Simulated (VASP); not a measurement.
Set up this calculation in VASP 6.6.1, as the native input.

| Item | Value |
| --- | --- |
| Task | single point |
| Functional | PBE |
| Potentials or basis | VASP PAW PBE potentials, release 64 (B, P) |
| Cutoff | 500 eV |
| k mesh | 8 × 6 × 8 |
| Occupations | gaussian, width 0.02 eV |
| Spin | no spin polarisation |
| Dipole correction | no |
| Further INCAR settings | ALGO = Normal; EDIFF = 1e-06; NBANDS = 16 |

The structure of BP (hm.eA) lies in POSCAR:

```
BP
1.0
    3.1645438363      0.0000000000      0.0000000000
    0.0000000000      4.4753407433      0.0000000000
    0.0000000000      0.0000000000      3.2578266773
B P
2 2
Direct
    0.0000000000      0.0000000000      0.0000000000
    0.5000000000      0.5000000000      0.5000121000
    0.5000000000      0.2500000000      0.0000000000
    0.0000000000      0.7500000000      0.5000121000
```

The input as run:

INCAR

```
SYSTEM = BP
PREC     = Accurate       ! precision mode
ENCUT    = 500            ! plane-wave cutoff, eV
EDIFF    = 1E-6           ! SCF threshold, eV
ISMEAR   = 0              ! smearing method
SIGMA    = 0.02           ! smearing width, eV
LREAL    = .False.        ! projectors in reciprocal space
LASPH    = .True.         ! aspherical terms in the spheres
NELM     = 120            ! most SCF steps
ALGO     = Normal         ! electronic algorithm
ISIF     = 2              ! what is computed and relaxed
LWAVE    = .False.        ! write WAVECAR
LCHARG   = .False.        ! write CHGCAR
GGA      = PE             ! functional
NBANDS   = 16             ! bands
GGA_COMPAT= .False.
```

KPOINTS

```
Automatic mesh
0
Gamma
  8 6 8
  0 0 0
```

Potentials or basis: VASP PAW PBE potentials, release 64 (B, P).

Launch:

```sh
$ cat potpaw_PBE.64/B/POTCAR potpaw_PBE.64/P/POTCAR > POTCAR
$ mpirun -np 1 vasp_std > vasp.out
```

It gave:

```json
{"Pressure": "3.2 GPa", "Largest force": "0.231 eV/Å", "Band gap on the k mesh": "0.95 eV"}
```

It took 24 s on 1 thread of Intel(R) Xeon(R) Platinum 8375C CPU @ 2.90GHz (Ice Lake), on a shared host, peak memory 0.18 GiB.
